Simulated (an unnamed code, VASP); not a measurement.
## Two plane-wave programs on In5TeMo2

```
In Te Mo
1.0
     6.48509    0.00000    0.00000
    -3.24255    5.61626    0.00000
     0.00000    0.00000    5.36464
In Te Mo
5 1 2
Direct
  0.33333 0.66667 0.50000
  0.66667 0.33333 0.50000
  0.50000 0.00000 0.50000
  0.00000 0.50000 0.50000
  0.50000 0.50000 0.50000
  0.00000 0.00000 0.00000
  0.33333 0.66667 0.00000
  0.66667 0.33333 0.00000
```

Alike in both runs: task relaxation of cell and atoms; functional PBE; k mesh 3 × 3 × 3; occupations gaussian, width 0.2 eV; no spin polarisation.

```csv
,VASP,unnamed code
version,VASP 6.6.1,unnamed code
potentials or method,"VASP PAW PBE potentials, release 64 (In_d, Te, Mo_sv), cutoff 500 eV","scalar-relativistic, plane waves, PAW"
valence electrons in the cell,99,109
```

|  | VASP | unnamed code | unnamed code less VASP |
| --- | --- | --- | --- |
| gap on the k mesh at the Fermi level, each at its own relaxed structure (eV) | none | none | - |
| relaxed volume (Å³/atom) | 47.93 | 48.14 | +0.203 |
| relaxed length of the cell vector where the two differ most in proportion (Å) | 5.239 | 5.258 | +0.0189 |

A gap of «none» marks a metal or a gap that the smearing closes. VASP's potentials hold 99 valence electrons a cell and the unnamed code's 109, so a difference there can come from the potentials and not from the codes.

The k mesh is coarse, so the values compare programs but aren't converged. Neither program's run includes spin-orbit coupling. Noted on VASP's run: the volume moved by over 15 %.

Run times:

|  | VASP | unnamed code |
| --- | --- | --- |
| wall time | not given | 129 s |
| run on | 1 core | 1 thread |
| processor | Intel Xeon 8259CL | Arm Neoverse V1 |
| launch command | `mpirun -np 1 vasp_std > vasp.out` | `dft run input.yaml --threads 1 --pin off --max-ram 2560MiB --backend cpu --events-out ev --progress --plain --runs-dir out` |

Each run was timed once on a shared host, so it is rough. The unnamed code's time covers its whole relaxation, of 12 steps. The unnamed code was a development build. These times show the scale of the cost.
